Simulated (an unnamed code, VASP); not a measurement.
**Sc3Al5N8 in VASP and in the unnamed code**

```
CELL_PARAMETERS angstrom
6.56283 -0.00042 -0.00452
-3.28178 5.68420 0.00000
-0.00685 -0.00396 10.18992
ATOMIC_POSITIONS crystal
Al 0.33765 0.16799 0.75080
Al 0.17035 0.83517 0.98771
Al 0.16727 0.83364 0.51004
Al 0.33765 0.66966 0.75080
Al 0.66865 0.33025 0.99619
Al 0.82905 0.16452 0.25015
Al 0.66245 0.33293 0.50326
Al 0.66865 0.83840 0.99619
Al 0.66245 0.82952 0.50326
Al 0.82703 0.66351 0.74892
Sc 0.16610 0.33305 0.99126
Sc 0.33751 0.16155 0.24572
Sc 0.16760 0.33380 0.49942
Sc 0.33751 0.67596 0.24572
Sc 0.82344 0.16172 0.74328
Sc 0.83774 0.66887 0.24393
N 0.14993 0.32497 0.20136
N 0.33964 0.15331 0.45157
N 0.18223 0.34112 0.70782
N 0.34710 0.15987 0.93900
N 0.16666 0.83333 0.17232
N 0.33964 0.68633 0.45157
N 0.16450 0.83225 0.69911
N 0.34710 0.68723 0.93900
N 0.67970 0.32571 0.18300
N 0.81015 0.15507 0.44517
N 0.65518 0.34409 0.68989
N 0.81566 0.15783 0.94328
N 0.67970 0.85399 0.18300
N 0.83514 0.66757 0.45312
N 0.65518 0.81109 0.68989
N 0.83136 0.66568 0.94025
```

Alike in both runs: functional PBE; k mesh 4 × 4 × 3; no spin polarisation.

The unnamed code relaxed the structure, and its values are those at the end. VASP's run is a single point on that final structure, the one shown.

```csv
,VASP,unnamed code
version,VASP 6.6.1,unnamed code
potentials or method,"VASP PAW PBE potentials, release 64 (Al, Sc_sv, N)","scalar-relativistic, plane waves, PAW"
plane-wave cutoff (eV),520,420
occupations,"gaussian, width 0.01 eV",fixed
valence electrons in the cell,176,176
```

|  | VASP | unnamed code | unnamed code less VASP |
| --- | --- | --- | --- |
| gap on the k mesh at the Fermi level (eV) | 3.46 | 3.45 | -0.003 |
| least direct gap on the mesh (eV) | 3.51 | 3.51 | -0.003 |
| pressure (GPa) | 2.1 | 1.8 | -0.24 |
| rms of the force components (eV/Å) | 0.028 | 0.000 | -0.0275 |

The unnamed code's warnings: stress scf threshold loose.

Time and hardware:

- unnamed code: 84 s of wall time on 8 threads of an Intel Xeon Platinum 8259CL (Skylake/Cascade Lake), started by `dft run input.yaml --threads 8 --pin off --max-ram 20480MiB --backend cpu --events-out ev --progress --plain --runs-dir out`.

Each run was timed once on a shared host, so it is rough. The unnamed code's time covers its whole relaxation, of 5 steps. The unnamed code was a development build. These times show the scale of the cost.
